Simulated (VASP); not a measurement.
# TiB2 (P6/mmm) in VASP: further runs

TiB2 is run at these levels: PBE; tasks: single point.

Everything below comes from runs of VASP 6.6.1. Logs are shortened: lines on timing, memory, paths and dates and some standing lists are left out, and cuts for length are marked.

## (1) The cell of the first run

Symmetry: P6/mmm, No. 191, hexagonal system. The conventional cell has a = 2.971 Å, b = 2.971 Å, c = 3.131 Å, α = 90.00°, β = 90.00°, γ = 120.00°. Within 3.2 Å of Ti (site symmetry 6/mmm) lie 12 B at 2.32 Å and 8 Ti at 2.97 to 3.13 Å. B (site symmetry -6m2) has 3 B at 1.72 Å and 6 Ti at 2.32 Å within 2.4 Å.

## (2) Single point, PBE

Contents of INCAR:

```
ALGO     = Normal         # electronic algorithm
EDIFF    = 1E-6           # SCF threshold, eV
ENCUT    = 500            # plane-wave cutoff, eV
GGA      = PE             # functional
GGA_COMPAT= F            
ISIF     = 2              # what is computed and relaxed
ISMEAR   = 0              # smearing method
LASPH    = T              # aspherical terms in the spheres
LCHARG   = T              # write CHGCAR
LELF     = T              # ELF
LREAL    = F              # projectors in reciprocal space
LVHAR    = T            
LWAVE    = F              # write WAVECAR
NBANDS   = 16             # bands
NELM     = 120            # most SCF steps
PREC     = Accurate       # precision mode
SIGMA    = 0.1            # smearing width, eV
```

Contents of KPOINTS:

```
k-points
0
Gamma
  8 8 6
```

Contents of POSCAR:

```
TiB2
1.0
    2.9713349527      0.0000000000      0.0000000000
   -1.4856674763      2.5732515522      0.0000000000
    0.0000000000      0.0000000000      3.1308678799
Ti B
1 2
Direct
    0.0000000000      0.0000000000      0.0000000000
    0.3333333333      0.6666666667      0.5000000000
    0.6666666667      0.3333333333      0.5000000000
```

Potentials or basis: VASP PAW PBE potentials, release 64 (Ti_sv, B).

The run is started by

```
$ cat potpaw_PBE.64/Ti_sv/POTCAR potpaw_PBE.64/B/POTCAR > POTCAR
$ mpirun -np 1 vasp_std > vasp.out
```

OUTCAR:

```text
EDIFF = 1E-6
   ENCUT = 500
   GGA = PE
   ISIF = 2
   ISMEAR = 0
   LASPH = T
   LREAL = F
   NELM = 120
   PREC = Accurate

 ion  position               nearest neighbor table
   1  0.000  0.000  0.000-   2 2.32   3 2.32   2 2.32   3 2.32   2 2.32   2 2.32   3 2.32   3 2.32
                             3 2.32   3 2.32   2 2.32   2 2.32
   2  0.333  0.667  0.500-   3 1.72   3 1.72   3 1.72   1 2.32   1 2.32   1 2.32   1 2.32   1 2.32
                             1 2.32
   3  0.667  0.333  0.500-   2 1.72   2 1.72   2 1.72   1 2.32   1 2.32   1 2.32   1 2.32   1 2.32
                             1 2.32

  LATTYP: Found a hexagonal cell.
 ALAT       =     2.9713349527
 C/A-ratio  =     1.0536906575

  Lattice vectors:

 A1 = (   2.9713349527,   0.0000000000,   0.0000000000)
 A2 = (  -1.4856674763,   2.5732515522,   0.0000000000)
 A3 = (   0.0000000000,   0.0000000000,   3.1308678799)

Analysis of symmetry for initial positions (statically):
=====================================================================
 Subroutine PRICEL returns:
 Original cell was already a primitive cell.

 Routine SETGRP: Setting up the symmetry group for a
 hexagonal supercell.

 Subroutine GETGRP returns: Found 24 space group operations
 (whereof 24 operations were pure point group operations)
 out of a pool of 24 trial point group operations.

The static configuration has the point symmetry D_6h.

Analysis of symmetry for dynamics (positions and initial velocities):
=====================================================================
 Subroutine PRICEL returns:
 Original cell was already a primitive cell.

 Routine SETGRP: Setting up the symmetry group for a
 hexagonal supercell.

 Subroutine GETGRP returns: Found 24 space group operations
 (whereof 24 operations were pure point group operations)
 out of a pool of 24 trial point group operations.

The dynamic configuration has the point symmetry D_6h.

 Subroutine INISYM returns: Found 24 space group operations
 (whereof 24 operations are pure point group operations),
 and found     1 'primitive' translations

[... 90 lines left out ...]
   ISPIN  =      1    spin polarized calculation?
   LNONCOLLINEAR =      F non collinear calculations
   LSORBIT =      F    spin-orbit coupling
   LASPH  =      T    aspherical Exc in radial PAW
   ENCUT  =  500.0 eV  36.75 Ry    6.06 a.u.   5.42  5.42  5.71*2*pi/ulx,y,z
   NELM   =    120;   NELMIN=  2; NELMDL= -5     # of ELM steps
   EDIFF  = 0.1E-05   stopping-criterion for ELM
   LREAL  =      F    real-space projection
   EDIFFG = 0.1E-04   stopping-criterion for IOM
   NSW    =      0    number of steps for IOM
   IBRION =     -1    ionic relax: 0-MD 1-quasi-New 2-CG
   NFREE  =      0    steps in history (QN), initial steepest desc. (CG)
   ISIF   =      2    stress and relaxation
   ISYM   =      2    0-nonsym 1-usesym 2-fastsym
   POTIM  = 0.5000    time-step for ionic-motion
   TEBEG  =    0.0;   TEEND  =   0.0 temperature during run
   PSTRESS=    0.0 pullay stress
   NELECT =      18.0000    total number of electrons
   NUPDOWN=      -1.0000    fix difference up-down
   EMIN   =  10.00;   EMAX   =-10.00  energy-range for DOS
   EFERMI =   0.00;   METHOD = LEGACY
   ISMEAR =     0;   SIGMA  =   0.10  broadening in eV -4-tet -1-fermi 0-gaus
   EFERMI_NEDOS =   21; number of points for ismear=-14 and -15
   IALGO  =     38    algorithm
   IMIX   =      4    mixing-type and parameters
     AMIX     =   0.40;   BMIX     =  1.00
     AMIX_MAG =   1.60;   BMIX_MAG =  1.00
  volume/ion in A,a.u.               =       7.98        53.85
  Fermi-wavevector in a.u.,A,eV,Ry     =   1.488674  2.813185 30.152536  2.216149
  Thomas-Fermi vector in A             =   2.601679
   LORBIT       =      0    0 simple, 1 ext, 2 COOP (PROOUT), +10 PAW based schemes
   GGA     = PE    functional components
   LHFCALC =     F    Hartree Fock is set to
   AEXX    =    0.0000 exact exchange contribution
   IVDW    =     0    specifies the selected vdW correction
   LEPSILON=     F    determine dielectric tensor
   LRPA    =     F    only Hartree local field effects (RPA)
 non-spin polarized calculation
 Gauss-broadening in eV      SIGMA  =   0.10
  energy-cutoff  :      500.00
  volume of cell :       23.94
 maximum number of plane-waves:       626
 NGX is ok and might be reduce to    24

 number of electron      18.0000003 magnetization

 Free energy of the ion-electron system (eV)
  ---------------------------------------------------
  ext. energy  EPLUGINS =         0.00000000
  ---------------------------------------------------
  free energy    TOTEN  =       -24.32802268 eV

  energy without entropy =      -24.32748720  energy(sigma->0) =      -24.32775494

 E-fermi :  10.8678     XC(G=0): -13.1081

 val. band max:       10.5357173338   @ k =   0.1250   0.0000   0.5000
 cond. band min:      10.9201705222   @ k =   0.0000   0.0000   0.3333
 fundamental gap:      0.3844531885
 Fermi energy:        10.8677650666

 k-point     1 :       0.0000    0.0000    0.0000
  band No.  band energies     occupation
      1     -45.9967      2.00000
      2     -22.3541      2.00000
      3     -22.0105      2.00000
      4     -22.0105      2.00000
      5      -3.0947      2.00000
      6       7.9441      2.00000
[... 433 lines left out ...]
      3     -22.4098      2.00000
      4     -22.0865      2.00000
      5       0.0945      2.00000
      6       3.5536      2.00000
[... 8 lines left out ...]
     15      19.0695      0.00000
     16      24.0744      0.00000

 [... further k-points ...]

------------------------ aborting loop because EDIFF is reached ----------------------------------------

  FORCE on cell =-STRESS in cart. coord.  units (eV):
  Direction    XX          YY          ZZ          XY          YZ          ZX
  --------------------------------------------------------------------------------------
  -------------------------------------------------------------------------------------
  Total        3.0224583      3.0224583      3.0140174      0.0000000      0.0000000     -0.0000000
  in kB      202.2890150    202.2890150    201.7240818      0.0000000      0.0000000     -0.0000000
  external PRESSURE =     202.1007039 kB  Pullay stress =       0.0000000 kB

 VOLUME and BASIS-vectors are now :
 -----------------------------------------------------------------------------
  energy-cutoff  :      500.00
  volume of cell :       23.94
      direct lattice vectors                 reciprocal lattice vectors
     2.971334953  0.000000000  0.000000000     0.336549065  0.194306693  0.000000000
    -1.485667476  2.573251552  0.000000000     0.000000000  0.388613386  0.000000000
     0.000000000  0.000000000  3.130867880     0.000000000  0.000000000  0.319400255

 POSITION                                       TOTAL-FORCE (eV/Angst)
 -----------------------------------------------------------------------------------
      0.00000      0.00000      0.00000         0.000000     -0.000000      0.000000
     -0.00000      1.71550      1.56543        -0.000000      0.000000      0.000000
      1.48567      0.85775      1.56543         0.000000      0.000000      0.000000
 -----------------------------------------------------------------------------------
    total drift:                               -0.000000      0.000000      0.000000

  FREE ENERGIE OF THE ION-ELECTRON SYSTEM (eV)
  ---------------------------------------------------
  free  energy   TOTEN  =       -24.3280226779 eV

  energy  without entropy=      -24.3274872014  energy(sigma->0) =      -24.32775494
```

OSZICAR:

```text
N       E                     dE             d eps       ncg     rms          rms(c)
DAV:   1     0.122214010938E+03    0.12221E+03   -0.87353E+03  1280   0.126E+03
DAV:   2    -0.224190171786E+02   -0.14463E+03   -0.13950E+03  1408   0.345E+02
DAV:   3    -0.293324036879E+02   -0.69134E+01   -0.68462E+01  1744   0.735E+01
DAV:   4    -0.295354811478E+02   -0.20308E+00   -0.20294E+00  1592   0.110E+01
DAV:   5    -0.295416778176E+02   -0.61967E-02   -0.61965E-02  1808   0.158E+00    0.184E+01
DAV:   6    -0.243114727113E+02    0.52302E+01   -0.19578E+01  1840   0.500E+01    0.421E+00
DAV:   7    -0.243198777067E+02   -0.84050E-02   -0.95358E-01  1312   0.108E+01    0.379E+00
DAV:   8    -0.243269743916E+02   -0.70967E-02   -0.71603E-02  2000   0.217E+00    0.802E-01
DAV:   9    -0.243282017279E+02   -0.12273E-02   -0.16815E-02  1584   0.168E+00    0.190E-01
DAV:  10    -0.243281562516E+02    0.45476E-04   -0.30055E-03  1728   0.695E-01    0.135E-01
DAV:  11    -0.243280281883E+02    0.12806E-03   -0.31088E-04  1608   0.182E-01    0.644E-02
DAV:  12    -0.243280225101E+02    0.56783E-05   -0.35377E-05  1680   0.610E-02    0.113E-02
DAV:  13    -0.243280226779E+02   -0.16786E-06   -0.23092E-06  1576   0.125E-02
   1 F= -.24328023E+02 E0= -.24327755E+02  d E =-.535477E-03
```

stdout:

```text
POSCAR found type information on POSCAR TiB
 POSCAR found :  2 types and       3 ions
 scaLAPACK will be used
 LDA part: xc-table for (Slater+PW92), standard interpolation
 POSCAR, INCAR and KPOINTS ok, starting setup
 FFT: planning ... GRIDC
 FFT: planning ... GRID_SOFT
 FFT: planning ... GRID
 WAVECAR not read
 entering main loop
```

It took 12 s on 1 thread of Intel Xeon 8481C, shared host; peak memory 0.14 GiB.

Results:

- Free energy: -24.3280 eV
- Pressure: 20.2 GPa
- Band gap on the k mesh: zero (bands 9 and 10 overlap by 0.41 eV)

Levels at points of the mesh, in eV from the Fermi level:
```
           k point  band 6  band 7  band 8  band 9  band 10  band 11  band 12  band 13
(0.00, 0.00, 0.00)   -2.92   -2.92   -2.35   -2.30     2.01     2.01     3.97     3.97
(0.50, 0.00, 0.00)   -9.46   -3.49   -3.44   -2.55     1.41     2.89     3.44     3.54
(0.00, 0.00, 0.50)   -7.98   -0.69   -0.69   -0.36    -0.36     0.38     0.38     1.87
(0.50, 0.00, 0.50)   -7.75   -5.04   -4.16   -3.26     2.74     3.11     4.96     4.98
```

Caveat: the cell stands under pressure.

## (3) Single point, PBE

This run uses another cell than the first one, of 8.24 Å³/atom.

Contents of INCAR:

```
  PREC = Accurate
  ENCUT = 500
  EDIFF = 1E-6
  ISMEAR = 0
  SIGMA = 0.1
  LREAL = False
  LASPH = True
  NELM = 120
  ALGO = Normal
  ISIF = 2
  LWAVE = False
  LCHARG = False
  GGA = PE
  NBANDS = 16
  GGA_COMPAT = False
```

Contents of KPOINTS:

```
Automatic mesh
0
Gamma
  8 8 6
```

Contents of POSCAR:

```
TiB2
1.0
    2.9999404496      0.0000000000      0.0000000000
   -1.4999702248      2.5980246392      0.0000000000
    0.0000000000      0.0000000000      3.1728929174
Ti B
1 2
Direct
    0.0000000000      0.0000000000      0.0000000000
    0.3333333333      0.6666666667      0.5000000000
    0.6666666667      0.3333333333      0.5000000000
```

Potentials or basis: VASP PAW PBE potentials, release 64 (Ti_sv, B).

The run is started by

```
$ cat potpaw_PBE.64/Ti_sv/POTCAR potpaw_PBE.64/B/POTCAR > POTCAR
$ mpirun -np 1 vasp_std > vasp.out
```

It used 11 s of CPU time on 1 thread of Intel(R) Xeon(R) Processor (Emerald Rapids), with other jobs on the host.

The run converged. Its results:

```
Free energy            : -24.4029 eV
Pressure               : 10.2 GPa
Band gap on the k mesh : zero (bands 9 and 10 overlap by 0.39 eV)
```

Levels at points of the mesh, in eV from the Fermi level:
| k point | band 7 | band 8 | band 9 | band 10 | band 11 | band 12 |
| --- | --- | --- | --- | --- | --- | --- |
| (0.00, 0.00, 0.00) | -2.83 | -2.35 | -2.29 | 1.90 | 1.90 | 3.78 |
| (0.50, 0.00, 0.00) | -3.44 | -3.38 | -2.47 | 1.32 | 2.76 | 3.28 |
| (0.00, 0.00, 0.50) | -0.68 | -0.68 | -0.33 | -0.33 | 0.36 | 0.36 |
| (0.50, 0.00, 0.50) | -4.90 | -4.05 | -3.26 | 2.57 | 2.96 | 4.68 |

Caveat: the cell stands under pressure.

## (4) Single point, PBE

This run uses another cell than the first one, of 8.55 Å³/atom.

Contents of INCAR:

```
SYSTEM = TiB2
PREC = Accurate
ENCUT = 500
EDIFF = 1E-6
ISMEAR = 0
SIGMA = 0.1
LREAL = .FALSE.
LASPH = .TRUE.
NELM = 120
ALGO = Normal
ISIF = 2
LWAVE = .FALSE.
LCHARG = .FALSE.
GGA = PE
NBANDS = 16
GGA_COMPAT = .FALSE.
```

Contents of KPOINTS:

```
regular mesh
0
G
  8 8 6
  0 0 0
```

Contents of POSCAR:

```
TiB2
1.0
    3.0326482798      0.0000000000      0.0000000000
   -1.5163241399      2.6263504510      0.0000000000
    0.0000000000      0.0000000000      3.2222416843
Ti B
1 2
Direct
    0.0000000000      0.0000000000      0.0000000000
    0.3333333333      0.6666666667      0.5000000000
    0.6666666667      0.3333333333      0.5000000000
```

Potentials or basis: VASP PAW PBE potentials, release 64 (Ti_sv, B).

The run is started by

```
$ cat potpaw_PBE.64/Ti_sv/POTCAR potpaw_PBE.64/B/POTCAR > POTCAR
$ mpirun -np 1 vasp_std > vasp.out
```

OUTCAR:

```text
SYSTEM = TiB2
   PREC = Accurate
   ENCUT = 500
   EDIFF = 1E-6
   ISMEAR = 0
   LREAL = .FALSE.
   LASPH = .TRUE.
   NELM = 120
   ISIF = 2
   GGA = PE

 ion  position               nearest neighbor table
   1  0.000  0.000  0.000-   2 2.38   3 2.38   2 2.38   3 2.38   2 2.38   2 2.38   3 2.38   3 2.38
                             3 2.38   3 2.38   2 2.38   2 2.38
   2  0.333  0.667  0.500-   3 1.75   3 1.75   3 1.75   1 2.38   1 2.38   1 2.38   1 2.38   1 2.38
                             1 2.38
   3  0.667  0.333  0.500-   2 1.75   2 1.75   2 1.75   1 2.38   1 2.38   1 2.38   1 2.38   1 2.38
                             1 2.38

[... 656 lines left out ...]
  --------------------------------------------------------------------------------------
  -------------------------------------------------------------------------------------
  Total        0.0319818      0.0319818      0.0346481      0.0000000      0.0000000      0.0000000
  in kB        1.9965542      1.9965542      2.1630060      0.0000000      0.0000000      0.0000000
  external PRESSURE =       2.0520381 kB  Pullay stress =       0.0000000 kB

 VOLUME and BASIS-vectors are now :
 -----------------------------------------------------------------------------
  energy-cutoff  :      500.00
  volume of cell :       25.66
      direct lattice vectors                 reciprocal lattice vectors
     3.032648280  0.000000000  0.000000000     0.329744800  0.190378249  0.000000000
    -1.516324140  2.626350451  0.000000000     0.000000000  0.380756498  0.000000000
     0.000000000  0.000000000  3.222241684     0.000000000  0.000000000  0.310342953

 POSITION                                       TOTAL-FORCE (eV/Angst)
 -----------------------------------------------------------------------------------
      0.00000      0.00000      0.00000        -0.000000      0.000000      0.000000
     -0.00000      1.75090      1.61112         0.000000      0.000000      0.000000
      1.51632      0.87545      1.61112        -0.000000     -0.000000      0.000000
 -----------------------------------------------------------------------------------
    total drift:                               -0.000000      0.000000      0.000000

  FREE ENERGIE OF THE ION-ELECTRON SYSTEM (eV)
  ---------------------------------------------------
  free  energy   TOTEN  =       -24.4329666769 eV

  energy  without entropy=      -24.4323312024  energy(sigma->0) =      -24.43264894
```

OSZICAR:

```text
N       E                     dE             d eps       ncg     rms          rms(c)
DAV:   1     0.119569296156E+03    0.11957E+03   -0.87740E+03  1280   0.124E+03
DAV:   2    -0.223460062662E+02   -0.14192E+03   -0.13641E+03  1392   0.336E+02
DAV:   3    -0.294382009898E+02   -0.70922E+01   -0.70403E+01  1888   0.724E+01
DAV:   4    -0.295832370122E+02   -0.14504E+00   -0.14492E+00  1528   0.930E+00
DAV:   5    -0.295872726429E+02   -0.40356E-02   -0.40355E-02  1872   0.137E+00    0.167E+01
DAV:   6    -0.244491477150E+02    0.51381E+01   -0.20835E+01  1856   0.484E+01    0.380E+00
DAV:   7    -0.244318033248E+02    0.17344E-01   -0.10505E+00  1336   0.117E+01    0.333E+00
DAV:   8    -0.244341368081E+02   -0.23335E-02   -0.78215E-02  1984   0.232E+00    0.795E-01
DAV:   9    -0.244333176497E+02    0.81916E-03   -0.30706E-02  1576   0.223E+00    0.240E-01
DAV:  10    -0.244329654830E+02    0.35217E-03   -0.26035E-03  1664   0.609E-01    0.646E-02
DAV:  11    -0.244329771974E+02   -0.11714E-04   -0.32577E-04  1808   0.190E-01    0.530E-02
DAV:  12    -0.244329670361E+02    0.10161E-04   -0.63573E-05  1584   0.100E-01    0.827E-03
DAV:  13    -0.244329666769E+02    0.35916E-06   -0.31115E-06  1576   0.165E-02
   1 F= -.24432967E+02 E0= -.24432649E+02  d E =-.635475E-03
```

It took 15 s on 1 thread of Intel Xeon (Emerald Rapids), shared host; peak memory 0.14 GiB.

What came out:

- Free energy: -24.4330 eV
- Pressure: 0.2 GPa
- Band gap on the k mesh: zero (bands 9 and 10 overlap by 0.37 eV)

## (5) Single point, PBE

This run uses another cell than the first one, of 8.39 Å³/atom.

Contents of INCAR:

```
  PREC = Accurate
  ENCUT = 500
  EDIFF = 1E-6
  ISMEAR = 0
  SIGMA = 0.1
  LREAL = F
  LASPH = T
  NELM = 120
  ALGO = Normal
  ISIF = 2
  LWAVE = F
  LCHARG = T
  GGA = PE
  LELF = T
  LVHAR = T
  NBANDS = 16
  GGA_COMPAT = F
```

Contents of KPOINTS:

```
Automatic mesh
0
Gamma
  8 8 6
```

Contents of POSCAR:

```
TiB2
1.0
    3.0156733139      0.0000000000      0.0000000000
   -1.5078366570      2.6116496994      0.0000000000
    0.0000000000      0.0000000000      3.1965093676
Ti B
1 2
Direct
    0.0000000000      0.0000000000      0.0000000000
    0.3333333333      0.6666666667      0.5000000000
    0.6666666667      0.3333333333      0.5000000000
```

The run is started by

```
$ cat potpaw_PBE.64/Ti_sv/POTCAR potpaw_PBE.64/B/POTCAR > POTCAR
$ mpirun -np 1 vasp_std > vasp.out
```

It took 11 s on 1 thread of Intel Xeon 8481C, shared host; peak memory 0.14 GiB.

Results (log left out):

- Free energy: -24.4246 eV
- Pressure: 5.2 GPa
- Band gap on the k mesh: zero (bands 9 and 10 overlap by 0.38 eV)

Levels at points of the mesh, in eV from the Fermi level:
| k point | band 6 | band 7 | band 8 | band 9 | band 10 | band 11 | band 12 | band 13 |
| --- | --- | --- | --- | --- | --- | --- | --- | --- |
| (0.00, 0.00, 0.00) | -2.78 | -2.78 | -2.38 | -2.25 | 1.84 | 1.84 | 3.67 | 3.67 |
| (0.50, 0.00, 0.00) | -9.38 | -3.41 | -3.34 | -2.42 | 1.28 | 2.69 | 3.19 | 3.34 |
| (0.00, 0.00, 0.50) | -7.79 | -0.67 | -0.67 | -0.32 | -0.32 | 0.34 | 0.34 | 1.65 |
| (0.50, 0.00, 0.50) | -7.68 | -4.83 | -3.99 | -3.26 | 2.48 | 2.88 | 4.53 | 4.61 |

Caveat: the cell stands under pressure.

## (6) Overview

| cell | gap on the mesh (eV) | pressure (GPa) |
| --- | --- | --- |
| a = 2.971, b = 2.971, c = 3.131 Å, angles 90.0, 90.0, 120.0°, 3 atoms | none | 20.2 |
| a = 3.000, b = 3.000, c = 3.173 Å, angles 90.0, 90.0, 120.0°, 3 atoms | none | 10.2 |
| a = 3.033, b = 3.033, c = 3.222 Å, angles 90.0, 90.0, 120.0°, 3 atoms | none | 0.2 |
| a = 3.016, b = 3.016, c = 3.197 Å, angles 90.0, 90.0, 120.0°, 3 atoms | none | 5.2 |

Alike in all rows: task single point; level PBE; potentials or basis VASP PAW PBE potentials, release 64 (Ti_sv, B); no spin polarisation; k mesh 8 × 8 × 6; cutoff (eV) 500; smearing gaussian 0.1 eV.

Caveats: the cell stands under pressure (at least some runs).

Total energies depend on the potentials used, so only differences within one code and one set of settings carry meaning.

The gap in the log of VASP goes by the Fermi energy; the results here count the filled bands.